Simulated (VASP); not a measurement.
Here is a VASP 6.6.1 calculation.

INCAR

```
SYSTEM = MnO2
ALGO = Normal
EDIFF = 1E-6
ENCUT = 700
GGA = PS
GGA_COMPAT = .False.
ISIF = 2
ISMEAR = -1
ISPIN = 2
LASPH = .True.
LCHARG = .False.
LMAXMIX = 4
LORBIT = 11
LREAL = .False.
LWAVE = .False.
MAGMOM = 4 0 0
NBANDS = 24
NELM = 200
PREC = Accurate
SIGMA = 0.05
```

The input KPOINTS:

```
k-points
0
Gamma
  11 11 6
  0 0 0
```

The input POSCAR:

```
MnO2
1.0
    2.7982643040      0.0000000000      0.0000000000
   -1.3991321520      2.4233679738      0.0000000000
    0.0000000000      0.0000000000      4.5074421091
Mn O
1 2
Direct
    0.0000000000      0.0000000000      0.5000000000
    0.3333333333      0.6666666667      0.7062925700
    0.6666666667      0.3333333333      0.2937074300
```

Potentials or basis: VASP PAW PBE potentials, release 64 (Mn_sv, O).

Command:

```sh
$ cat potpaw_PBE.64/Mn_sv/POTCAR potpaw_PBE.64/O/POTCAR > POTCAR
$ mpirun -np 1 vasp_std > vasp.out
```

Q: Predict the band gap on the k mesh.

A: 0.48 eV (least direct gap 0.51 eV).

Q: Estimate the site moments.

A: Mn +2.67; O +0.07 μB.

Stress tensor (GPa, compression positive):
```
12.72  0.00  0.00
 0.00 12.72  0.00
 0.00  0.00  8.78
```

Caveat: the cell stands under pressure; the PAW data sets were made with another functional, which shifts forces and pressure a little; a cell with one magnetic atom can't hold antiferromagnetic order, which such compounds often take. A k mesh can miss the band edges.

Run time: the PBEsol single point behind this (3 atoms in its input) took 6.6 min (wall time) on one MPI rank of AMD EPYC 7R43 (Zen 3). The host was shared, so the time is rough.
